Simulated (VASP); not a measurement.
# Ni in VASP: single point with PBE

Aim: the single point of Ni with PBE.

Everything below comes from runs of VASP 6.6.1. Logs are shortened: lines on timing, memory, paths and dates and some standing lists are left out, and cuts for length are marked.

### 1 The cell of the first run

The typed cell holds 2 atoms: a = 2.474 Å, b = 2.467 Å, c = 3.485 Å, α = 90.00°, β = 90.00°, γ = 90.01°.

### 2 Single point, PBE, collinear spin, ferromagnetic start

Contents of INCAR:

```
  ALGO = Normal
  EDIFF = 1E-6
  ENCUT = 690
  GGA = PE
  GGA_COMPAT = False
  ISIF = 2
  ISMEAR = -1
  ISPIN = 2
  LASPH = True
  LCHARG = True
  LELF = True
  LMAXMIX = 4
  LORBIT = 11
  LREAL = False
  LVHAR = True
  LWAVE = False
  MAGMOM = 1 1
  NBANDS = 29
  NELM = 200
  PREC = Accurate
  SIGMA = 0.05
```

Contents of KPOINTS:

```
k-points
0
Gamma
  8 9 5
```

Contents of POSCAR:

```
Ni
1.0
   -1.2330828814      1.2342268941      1.7539003178
    1.2375404771     -1.2363667478      1.7397653255
    2.4644106198      2.4644665941     -0.0016337404
Ni
2
Direct
   -0.0000001334      1.0000000543     -0.0000007441
    0.5000001334      0.4999999457      0.5000007441
```

Potentials or basis: VASP PAW PBE potentials, release 64 (Ni_sv_GW).

Launch:

```console
$ cat potpaw_PBE.64/Ni_sv_GW/POTCAR > POTCAR
$ mpirun -np 1 vasp_std > vasp.out
```

OUTCAR:

```text
EDIFF = 1E-6
   ENCUT = 690
   GGA = PE
   ISIF = 2
   ISMEAR = -1
   ISPIN = 2
   LASPH = True
   LORBIT = 11
   LREAL = False
   NELM = 200
   PREC = Accurate

 ion  position               nearest neighbor table
   1  1.000  0.000  1.000-   2 2.47   2 2.47   2 2.47   2 2.47   2 2.47   2 2.47   2 2.47   2 2.47

   2  0.500  0.500  0.500-   1 2.47   1 2.47   1 2.47   1 2.47   1 2.47   1 2.47   1 2.47   1 2.47

  Warning from LATTYP: Monoclinic adjustment (A1->A3, A2->A1, A3->A2)!
  LATTYP: Found a simple monoclinic cell.
 ALAT       =     2.4671628555
 B/A-ratio  =     1.4126521389
 C/A-ratio  =     1.0027138935
 COS(beta)  =    -0.0000937363

  Lattice vectors:

 A1 = (   1.2375404771,  -1.2363667478,   1.7397653255)
 A2 = (   2.4644106198,   2.4644665941,  -0.0016337404)
 A3 = (  -1.2330828814,   1.2342268941,   1.7539003178)

Analysis of symmetry for initial positions (statically):
=====================================================================
 Subroutine PRICEL returns following result:

  LATTYP: Found a base centered monoclinic cell.
 ALAT       =     3.4936696986
 B/A-ratio  =     0.9975879764
 C/A-ratio  =     0.7061809124
 COS(beta)  =    -0.7061143846

  Lattice vectors:

 A1 = (  -1.2344373119,  -1.2311675014,  -1.7460162280)
 A2 = (   1.2299733079,   1.2332990927,  -1.7476499684)
 A3 = (   1.2375404771,  -1.2363667478,   1.7397653255)

   2 primitive cells build up your supercell.

 Routine SETGRP: Setting up the symmetry group for a
 simple monoclinic supercell.

 Subroutine GETGRP returns: Found  4 space group operations
 (whereof  4 operations were pure point group operations)
 out of a pool of  4 trial point group operations.

The static configuration has the point symmetry C_2h.

Analysis of symmetry for dynamics (positions and initial velocities):
=====================================================================
 Subroutine PRICEL returns following result:

  LATTYP: Found a base centered monoclinic cell.
 ALAT       =     3.4936696986
 B/A-ratio  =     0.9975879764
 C/A-ratio  =     0.7061809124
 COS(beta)  =    -0.7061143846

  Lattice vectors:

 A1 = (  -1.2344373119,  -1.2311675014,  -1.7460162280)
 A2 = (   1.2299733079,   1.2332990927,  -1.7476499684)
 A3 = (   1.2375404771,  -1.2363667478,   1.7397653255)

   2 primitive cells build up your supercell.

 Routine SETGRP: Setting up the symmetry group for a
 simple monoclinic supercell.

 Subroutine GETGRP returns: Found  4 space group operations
 (whereof  4 operations were pure point group operations)
 out of a pool of  4 trial point group operations.

The dynamic configuration has the point symmetry C_2h.

Analysis of structural, dynamic, and magnetic symmetry:
=====================================================================
 Subroutine PRICEL returns following result:

  LATTYP: Found a base centered monoclinic cell.
 ALAT       =     3.4936696986
 B/A-ratio  =     0.9975879764
 C/A-ratio  =     0.7061809124
 COS(beta)  =    -0.7061143846

  Lattice vectors:

 A1 = (  -1.2344373119,  -1.2311675014,  -1.7460162280)
 A2 = (   1.2299733079,   1.2332990927,  -1.7476499684)
 A3 = (   1.2375404771,  -1.2363667478,   1.7397653255)

   2 primitive cells build up your supercell.

 Routine SETGRP: Setting up the symmetry group for a
 simple monoclinic supercell.

 Subroutine GETGRP returns: Found  4 space group operations
 (whereof  4 operations were pure point group operations)
 out of a pool of  4 trial point group operations.

The overall configuration has the point symmetry C_2h.

 Subroutine INISYM returns: Found  4 space group operations
 (whereof  4 operations are pure point group operations),
 and found     2 'primitive' translations

----------------------------------------------------------------------------------------

                                     Primitive cell

  volume of cell :      10.6359

  direct lattice vectors                    reciprocal lattice vectors
    -1.234437312 -1.231167501 -1.746016228    -0.001418333 -0.404538928 -0.286477277
     1.229973308  1.233299093 -1.747649968     0.404351492  0.001234919 -0.286748172
     1.237540477 -1.236366748  1.739765326     0.404760590 -0.404751904 -0.000764131

  length of vectors
     2.467424074  2.467415936  2.467162855     0.495704535  0.495707745  0.572412284

  position of ions in fractional coordinates (direct lattice)
     0.000004387  0.999996947  0.000000938

  ion indices of the primitive-cell ions
   primitive index   ion index
                 1           1

----------------------------------------------------------------------------------------

 KPOINTS: k-points

Automatic generation of k-mesh.
 Grid dimensions read from file:
 generate k-points for:    8    9    5

 Generating k-lattice:

  Cartesian coordinates                     Fractional coordinates (reciprocal lattice)
    -0.025183336  0.025206514  0.035826610     0.125000000 -0.000000000  0.000000000
     0.022588228 -0.022566660  0.031760948    -0.000000000  0.111111111 -0.000000000
     0.040576863  0.040577505 -0.000026919    -0.000000000  0.000000000  0.200000000

  Length of vectors
     0.050528356  0.045035986  0.057384810

  Shift w.r.t. Gamma in fractional coordinates (k-lattice)
     0.000000000  0.000000000  0.000000000

 Subroutine IBZKPT returns following result:
 ===========================================

 Found    111 irreducible k-points:

 Following reciprocal coordinates:
            Coordinates               Weight
  0.000000  0.000000  0.000000      1.000000
  0.125000  0.000000 -0.000000      2.000000
  0.250000  0.000000 -0.000000      2.000000
  0.375000  0.000000  0.000000      2.000000
  0.500000  0.000000 -0.000000      1.000000
 -0.000000  0.111111 -0.000000      2.000000
[... 16 lines left out ...]
  0.125000  0.333333 -0.000000      2.000000
  0.250000  0.333333 -0.000000      2.000000
 [... further k-points ...]
   k-points           NKPTS =    111   k-points in BZ     NKDIM =    111   number of bands    NBANDS=     29
   number of dos      NEDOS =    301   number of ions     NIONS =      2
   total plane-waves  NPLWV =  17280
   dimension x,y,z NGX =    24 NGY =   24 NGZ =   30
   dimension x,y,z NGXF=    48 NGYF=   48 NGZF=   60
   ions per type =               2
   NGX,Y,Z   is equivalent  to a cutoff of  16.13, 16.17, 14.31 a.u.
   NGXF,Y,Z  is equivalent  to a cutoff of  32.26, 32.34, 28.62 a.u.
 SYSTEM =  unknown system
   PREC   = accura    normal or accurate (medium, high low for compatibility)
   ISTART =      0    job   : 0-new  1-cont  2-samecut
   ICHARG =      2    charge: 1-file 2-atom 10-const
   ISPIN  =      2    spin polarized calculation?
   LNONCOLLINEAR =      F non collinear calculations
   LSORBIT =      F    spin-orbit coupling
   LASPH  =      T    aspherical Exc in radial PAW
   ENCUT  =  690.0 eV  50.71 Ry    7.12 a.u.   5.30  5.28  7.46*2*pi/ulx,y,z
   NELM   =    200;   NELMIN=  2; NELMDL= -5     # of ELM steps
   EDIFF  = 0.1E-05   stopping-criterion for ELM
   LREAL  =      F    real-space projection
[... 7 lines left out ...]
   TEBEG  =    0.0;   TEEND  =   0.0 temperature during run
   PSTRESS=    0.0 pullay stress
   NELECT =      36.0000    total number of electrons
   NUPDOWN=      -1.0000    fix difference up-down
   EMIN   =  10.00;   EMAX   =-10.00  energy-range for DOS
   EFERMI =   0.00;   METHOD = LEGACY
   ISMEAR =    -1;   SIGMA  =   0.05  broadening in eV -4-tet -1-fermi 0-gaus
   EFERMI_NEDOS =   21; number of points for ismear=-14 and -15
   IALGO  =     38    algorithm
   IMIX   =      4    mixing-type and parameters
     AMIX     =   0.40;   BMIX     =  1.00
     AMIX_MAG =   1.60;   BMIX_MAG =  1.00
  volume/ion in A,a.u.               =      10.64        71.77
  Fermi-wavevector in a.u.,A,eV,Ry     =   1.950924  3.686712 51.785213  3.806106
  Thomas-Fermi vector in A             =   2.978339
   LORBIT       =     11    0 simple, 1 ext, 2 COOP (PROOUT), +10 PAW based schemes
   GGA     = PE    functional components
   LHFCALC =     F    Hartree Fock is set to
   AEXX    =    0.0000 exact exchange contribution
   IVDW    =     0    specifies the selected vdW correction
   LEPSILON=     F    determine dielectric tensor
   LRPA    =     F    only Hartree local field effects (RPA)
 spin polarized calculation
  energy-cutoff  :      690.00
  volume of cell :       21.27
 maximum number of plane-waves:       894
 NGX is ok and might be reduce to    24

 number of electron      35.9999963 magnetization       1.2473882

 Free energy of the ion-electron system (eV)
  ---------------------------------------------------
  ext. energy  EPLUGINS =         0.00000000
  ---------------------------------------------------
  free energy    TOTEN  =       -12.85658279 eV

  energy without entropy =      -12.83059391  energy(sigma->0) =      -12.84358835

 E-fermi :   8.1579     XC(G=0): -14.0218

 val. band max:        8.1541234160   @ k =   0.1250   0.0000   0.4000
 cond. band min:       8.1580875754   @ k =  -0.0000   0.0000   0.2000
 fundamental gap:      0.0039641594
 Fermi energy:         8.1578556403

 spin component 1

 k-point     1 :       0.0000    0.0000    0.0000
  band No.  band energies     occupation
      1     -95.5642      1.00000
      2     -95.5159      1.00000
      3     -56.0428      1.00000
      4     -55.9012      1.00000
      5     -55.8919      1.00000
      6     -55.8170      1.00000
[... 757 lines left out ...]
     28      33.6572      0.00000
     29      36.3006      0.00000

 [... further k-points ...]

 spin component 2

 k-point     1 :       0.0000    0.0000    0.0000
  band No.  band energies     occupation
      1     -94.7283      1.00000
      2     -94.6786      1.00000
      3     -55.2305      1.00000
      4     -55.0896      1.00000
      5     -55.0785      1.00000
      6     -54.9968      1.00000
[... 757 lines left out ...]
     28      33.7980      0.00000
     29      36.3244      0.00000

 [... further k-points ...]

------------------------ aborting loop because EDIFF is reached ----------------------------------------

  FORCE on cell =-STRESS in cart. coord.  units (eV):
  Direction    XX          YY          ZZ          XY          YZ          ZX
  --------------------------------------------------------------------------------------
  -------------------------------------------------------------------------------------
  Total        0.5239398      0.5239410      0.5269530     -0.0010751     -0.0017675      0.0017703
  in kB       39.4626519     39.4627439     39.6896025     -0.0809764     -0.1331244      0.1333345
  external PRESSURE =      39.5383327 kB  Pullay stress =       0.0000000 kB

 VOLUME and BASIS-vectors are now :
 -----------------------------------------------------------------------------
  energy-cutoff  :      690.00
  volume of cell :       21.27
      direct lattice vectors                 reciprocal lattice vectors
    -1.233082881  1.234226894  1.753900318    -0.201466687  0.201652112  0.286612878
     1.237540477 -1.236366748  1.739765326     0.203294054 -0.203099943  0.285848531
     2.464410620  2.464466594 -0.001633740     0.202884313  0.202887524 -0.000134594

 POSITION                                       TOTAL-FORCE (eV/Angst)
 -----------------------------------------------------------------------------------
      1.23133      3.69869      1.75227         0.000000      0.000000     -0.000000
      1.23444      1.23117      1.74602         0.000000      0.000000      0.000000
 -----------------------------------------------------------------------------------
    total drift:                                0.000000     -0.000000      0.000000

  FREE ENERGIE OF THE ION-ELECTRON SYSTEM (eV)
  ---------------------------------------------------
  free  energy   TOTEN  =       -12.8565827875 eV

  energy  without entropy=      -12.8305939149  energy(sigma->0) =      -12.84358835

 total charge

# of ion       s       p       d       f       tot
--------------------------------------------------
    1        2.244   6.305   7.812   0.005  16.366
    2        2.244   6.305   7.812   0.005  16.366
--------------------------------------------------
tot          4.489  12.610  15.623   0.011  32.732

 magnetization (x)

# of ion       s       p       d       f       tot
--------------------------------------------------
    1       -0.002  -0.016   0.683  -0.000   0.664
    2       -0.002  -0.016   0.683  -0.000   0.664
--------------------------------------------------
tot         -0.003  -0.033   1.365  -0.000   1.329
```

Wall time 3.2 min (1 thread of Intel Xeon Platinum 8259CL at 2.50GHz (Skylake/Cascade Lake), shared host); peak memory 0.29 GiB.

Results:

```yaml
Free_energy: -12.8566 eV
Pressure: 4.0 GPa
Net_moment: 1.25 μB per cell
Site_moments: Ni +0.66 μB
Valence_electrons_inside_the_program's_atomic_spheres: Ni 16.37
```

Caveat: the k points lie up to 0.36 Å⁻¹ apart.
